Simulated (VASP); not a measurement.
# K2RbTlF6 (Fm-3m) in VASP: single point with LDA

Aim: the single point of K2RbTlF6 with LDA.

Everything below comes from runs of VASP 6.6.1. Logs are shortened: lines on timing, memory, paths and dates and some standing lists are left out, and cuts for length are marked.

**1. The cell of the first run**

Symmetry: Fm-3m, No. 225, cubic system. Conventional cell: a = 9.638 Å, b = 9.638 Å, c = 9.638 Å, α = 90.00°, β = 90.00°, γ = 90.00°. K (site symmetry -43m) has 12 F at 3.41 Å and 4 Rb at 4.17 Å and 4 Tl at 4.17 Å within 4.5 Å. Within 3.5 Å of Rb (site symmetry m-3m) lie 6 F at 2.63 Å. Tl (site symmetry m-3m) has 6 F at 2.19 Å within 2.9 Å. F (site symmetry 4mm) has 1 Tl at 2.19 Å and 1 Rb at 2.63 Å within 2.9 Å.

**2. Single point, LDA**

The input, POSCAR:

```
K2RbTlF6
1.0
    6.8152410000      0.0000000000      0.0000000000
    3.4076205000      5.9021718389      0.0000000000
    3.4076205000      1.9673906130      5.5646209747
K Rb Tl F
2 1 1 6
Direct
    0.7500000000      0.7500000000      0.7500000000
    0.2500000000      0.2500000000      0.2500000000
    0.5000000000      0.5000000000      0.5000000000
    0.0000000000      0.0000000000      0.0000000000
    0.7727960000      0.2272040000      0.2272040000
    0.2272040000      0.2272040000      0.7727960000
    0.2272040000      0.7727960000      0.7727960000
    0.2272040000      0.7727960000      0.2272040000
    0.7727960000      0.2272040000      0.7727960000
    0.7727960000      0.7727960000      0.2272040000
```

The input, INCAR.step1:

```
SYSTEM = K2RbTlF6
PREC = Accurate ; ENCUT = 520
EDIFF = 1E-6 ; ISMEAR = 0
SIGMA = 0.01 ; LREAL = .False.
LASPH = .True. ; NELM = 120
ALGO = Normal ; ISIF = 2
LWAVE = .False. ; LCHARG = .True.
GGA = CA ; NBANDS = 52
GGA_COMPAT = .False. ; NEDOS = 2001
LORBIT = 11
```

The input, KPOINTS.step1:

```
Automatic mesh
0
Gamma
  3 3 3
  0 0 0
```

The input, INCAR.step2:

```
SYSTEM = K2RbTlF6
PREC = Accurate ; ENCUT = 520
EDIFF = 1E-6 ; ISMEAR = -5
SIGMA = 0.01 ; LREAL = .False.
LASPH = .True. ; NELM = 120
ALGO = Normal ; ISIF = 2
LWAVE = .False. ; LCHARG = .False.
GGA = CA ; LORBIT = 10
NEDOS = 1001 ; ICHARG = 11
GGA_COMPAT = .False.
```

The input, KPOINTS.step2:

```
Automatic mesh
0
Gamma
  5 5 5
  0 0 0
```

Potentials or basis: VASP PAW LDA potentials, release 64 (K_sv, Rb_sv, Tl_d, F).

Run with:

```console
$ cat potpaw_LDA.64/K_sv/POTCAR potpaw_LDA.64/Rb_sv/POTCAR potpaw_LDA.64/Tl_d/POTCAR potpaw_LDA.64/F/POTCAR > POTCAR
$ cp INCAR.step1 INCAR
$ cp KPOINTS.step1 KPOINTS
$ mpirun -np 1 vasp_std > vasp.out
$ cp INCAR.step2 INCAR
$ cp KPOINTS.step2 KPOINTS
$ mpirun -np 1 vasp_std > vasp.out
```

OUTCAR:

```text
SYSTEM = K2RbTlF6
   PREC = Accurate
   ENCUT = 520
   EDIFF = 1E-6
   ISMEAR = -5
   LREAL = .False.
   LASPH = .True.
   NELM = 120
   ISIF = 2
   GGA = CA
   LORBIT = 10
   ICHARG = 11

 ion  position               nearest neighbor table
   1  0.750  0.750  0.750-   3 4.17   3 4.17   3 4.17   3 4.17
   2  0.250  0.250  0.250-   3 4.17   3 4.17   3 4.17   3 4.17
   3  0.500  0.500  0.500-   6 2.63  10 2.63   9 2.63   8 2.63   7 2.63   5 2.63   2 4.17   1 4.17
                             1 4.17   2 4.17   2 4.17   2 4.17   1 4.17   1 4.17   4 4.82   4 4.82
   4  0.000  0.000  0.000-   8 2.19   9 2.19   6 2.19  10 2.19   7 2.19   5 2.19   3 4.82   3 4.82
                             3 4.82   3 4.82   3 4.82   3 4.82
   5  0.773  0.227  0.227-   4 2.19   3 2.63
   6  0.227  0.227  0.773-   4 2.19   3 2.63
   7  0.227  0.773  0.773-   4 2.19   3 2.63
   8  0.227  0.773  0.227-   4 2.19   3 2.63
   9  0.773  0.227  0.773-   4 2.19   3 2.63
  10  0.773  0.773  0.227-   4 2.19   3 2.63

  LATTYP: Found a face centered cubic cell.
 ALAT       =     9.6382062530

  Lattice vectors:

 A1 = (   6.8152410000,   0.0000000000,   0.0000000000)
 A2 = (   3.4076205000,   5.9021718389,   0.0000000000)
 A3 = (   3.4076205000,   1.9673906130,   5.5646209747)

Analysis of symmetry for initial positions (statically):
=====================================================================
 Subroutine PRICEL returns:
 Original cell was already a primitive cell.

 Routine SETGRP: Setting up the symmetry group for a
 face centered cubic supercell.

 Subroutine GETGRP returns: Found 48 space group operations
 (whereof 48 operations were pure point group operations)
 out of a pool of 48 trial point group operations.

The static configuration has the point symmetry O_h .

Analysis of symmetry for dynamics (positions and initial velocities):
=====================================================================
 Subroutine PRICEL returns:
 Original cell was already a primitive cell.

 Routine SETGRP: Setting up the symmetry group for a
 face centered cubic supercell.

 Subroutine GETGRP returns: Found 48 space group operations
 (whereof 48 operations were pure point group operations)
 out of a pool of 48 trial point group operations.

[... 121 lines left out ...]
   IMIX   =      4    mixing-type and parameters
     AMIX     =   0.40;   BMIX     =  1.00
     AMIX_MAG =   1.60;   BMIX_MAG =  1.00
  volume/ion in A,a.u.               =      22.38       151.05
  Fermi-wavevector in a.u.,A,eV,Ry     =   1.171395  2.213615 18.669443  1.372165
  Thomas-Fermi vector in A             =   2.307839
   LORBIT       =     10    0 simple, 1 ext, 2 COOP (PROOUT), +10 PAW based schemes
   GGA     = CA    functional components
   LHFCALC =     F    Hartree Fock is set to
   AEXX    =    0.0000 exact exchange contribution
   IVDW    =     0    specifies the selected vdW correction
   LEPSILON=     F    determine dielectric tensor
   LRPA    =     F    only Hartree local field effects (RPA)
 non-spin polarized calculation
 Fermi weights with tetrahedron method with Bloechl corrections
  energy-cutoff  :      520.00
  volume of cell :      223.84
 maximum number of plane-waves:      6062
 NGX is ok and might be reduce to    54

 number of electron      82.0000032 magnetization

 Free energy of the ion-electron system (eV)
  ---------------------------------------------------
  ext. energy  EPLUGINS =         0.00000000
  ---------------------------------------------------
  free energy    TOTEN  =       -43.46262436 eV

  energy without entropy =      -43.46262436  energy(sigma->0) =      -43.46262436

 E-fermi :  -2.9330     XC(G=0):  -8.3363

 val. band max:       -2.9465320895   @ k =  -0.4000   0.2000   0.0000
 cond. band min:       0.4916590124   @ k =   0.0000   0.0000   0.0000
 fundamental gap:      3.4381911019
 Fermi energy:        -2.9330163854

 k-point     1 :       0.0000    0.0000    0.0000
  band No.  band energies     occupation
      1     -30.1068      2.00000
      2     -30.1037      2.00000
      3     -25.0858      2.00000
      4     -22.2847      2.00000
      5     -22.1336      2.00000
      6     -22.1336      2.00000
[... 509 lines left out ...]
     48       5.9678      0.00000
     49       6.2368      0.00000

------------------------ aborting loop because EDIFF is reached ----------------------------------------

  FORCE on cell =-STRESS in cart. coord.  units (eV):
  Direction    XX          YY          ZZ          XY          YZ          ZX
  --------------------------------------------------------------------------------------
  -------------------------------------------------------------------------------------
  Total       -5.4839043     -5.4839043     -5.4839043      0.0000000     -0.0000000      0.0000000
  in kB      -39.2529045    -39.2529045    -39.2529045      0.0000000     -0.0000000      0.0000000
  external PRESSURE =     -39.2529045 kB  Pullay stress =       0.0000000 kB

 VOLUME and BASIS-vectors are now :
 -----------------------------------------------------------------------------
  energy-cutoff  :      520.00
  volume of cell :      223.84
      direct lattice vectors                 reciprocal lattice vectors
     6.815241000  0.000000000  0.000000000     0.146729954 -0.084714579 -0.059902253
     3.407620500  5.902171839  0.000000000     0.000000000  0.169429157 -0.059902253
     3.407620500  1.967390613  5.564620975     0.000000000  0.000000000  0.179706759

 POSITION                                       TOTAL-FORCE (eV/Angst)
 -----------------------------------------------------------------------------------
     10.22286      5.90217      4.17347         0.000000     -0.000000      0.000000
      3.40762      1.96739      1.39116         0.000000     -0.000000      0.000000
      6.81524      3.93478      2.78231         0.000000     -0.000000      0.000000
      0.00000      0.00000      0.00000         0.000000     -0.000000      0.000000
      6.81524      1.78800      1.26430         0.000000     -0.241325     -0.170643
      4.95607      2.86139      4.30032        -0.208994     -0.120663      0.170643
      6.81524      6.08157      4.30032         0.000000      0.241325      0.170643
      4.95607      5.00817      1.26430        -0.208994      0.120663     -0.170643
      8.67441      2.86139      4.30032         0.208994     -0.120663      0.170643
      8.67441      5.00817      1.26430         0.208994      0.120663     -0.170643
 -----------------------------------------------------------------------------------
    total drift:                                0.000000      0.000000     -0.000000

  FREE ENERGIE OF THE ION-ELECTRON SYSTEM (eV)
  ---------------------------------------------------
  free  energy   TOTEN  =       -43.4626243557 eV

  energy  without entropy=      -43.4626243557  energy(sigma->0) =      -43.46262436

 total charge

# of ion       s       p       d       tot
------------------------------------------
    1        1.944   5.553   0.006   7.503
    2        1.944   5.553   0.006   7.503
    3        1.941   5.345   0.037   7.323
    4        0.693   0.465   9.895  11.052
    5        1.730   4.291   0.000   6.020
    6        1.730   4.291   0.000   6.020
    7        1.730   4.291   0.000   6.020
    8        1.730   4.291   0.000   6.020
    9        1.730   4.291   0.000   6.020
   10        1.730   4.291   0.000   6.020
--------------------------------------------------
tot         16.900  42.661   9.943  69.504
```

OUTCAR.step1:

```text
SYSTEM = K2RbTlF6
   PREC = Accurate
   ENCUT = 520
   EDIFF = 1E-6
   ISMEAR = 0
   LREAL = .False.
   LASPH = .True.
   NELM = 120
   ISIF = 2
   GGA = CA
   LORBIT = 11

 ion  position               nearest neighbor table
[... 459 lines left out ...]
 total charge

# of ion       s       p       d       tot
------------------------------------------
    1        1.944   5.553   0.006   7.503
    2        1.944   5.553   0.006   7.503
    3        1.941   5.345   0.037   7.323
    4        0.693   0.465   9.895  11.052
    5        1.730   4.291   0.000   6.021
    6        1.730   4.291   0.000   6.021
    7        1.730   4.291   0.000   6.021
    8        1.730   4.291   0.000   6.021
    9        1.730   4.291   0.000   6.021
   10        1.730   4.291   0.000   6.021
--------------------------------------------------
tot         16.900  42.662   9.943  69.505
```

OSZICAR.step1:

```text
N       E                     dE             d eps       ncg     rms          rms(c)
DAV:   1     0.683453090004E+03    0.68345E+03   -0.42020E+04   416   0.146E+03
DAV:   2     0.504400599660E+01   -0.67841E+03   -0.66170E+03   504   0.396E+02
DAV:   3    -0.461159327476E+02   -0.51160E+02   -0.50891E+02   480   0.105E+02
DAV:   4    -0.493706792288E+02   -0.32547E+01   -0.32474E+01   668   0.190E+01
DAV:   5    -0.494217789814E+02   -0.51100E-01   -0.51086E-01   544   0.272E+00    0.203E+01
DAV:   6    -0.438081707804E+02    0.56136E+01   -0.22779E+01   444   0.273E+01    0.179E+01
DAV:   7    -0.436587784691E+02    0.14939E+00   -0.16499E+00   504   0.589E+00    0.891E+00
DAV:   8    -0.434808917268E+02    0.17789E+00   -0.28658E-01   484   0.308E+00    0.231E+00
DAV:   9    -0.434618640328E+02    0.19028E-01   -0.46356E-02   600   0.957E-01    0.292E-01
DAV:  10    -0.434609387812E+02    0.92525E-03   -0.94208E-03   520   0.483E-01    0.206E-01
DAV:  11    -0.434608962549E+02    0.42526E-04   -0.89148E-04   540   0.131E-01    0.116E-01
DAV:  12    -0.434608469707E+02    0.49284E-04   -0.38200E-04   496   0.933E-02    0.282E-02
DAV:  13    -0.434608424548E+02    0.45159E-05   -0.52870E-05   520   0.337E-02    0.942E-03
DAV:  14    -0.434608425799E+02   -0.12518E-06   -0.61636E-06   492   0.112E-02
   1 F= -.43460843E+02 E0= -.43460843E+02  d E =-.252206E-18
```

It took 4.3 min on 1 thread of Intel Xeon (Emerald Rapids), shared host; peak memory 0.34 GiB.

What came out:

* Valence electrons inside the program's atomic spheres: K 7.50; Rb 7.32; Tl 11.05; F 6.02

Levels at points of the mesh, in eV from the valence-band top:
```csv
k point,band 39,band 40,band 41,band 42,band 43,band 44
"(0.00, 0.00, 0.00)",-0.46,-0.35,-0.35,3.44,6.50,8.30
```

Caveat: spin-orbit coupling is left out, which moves the levels of the heavy elements.
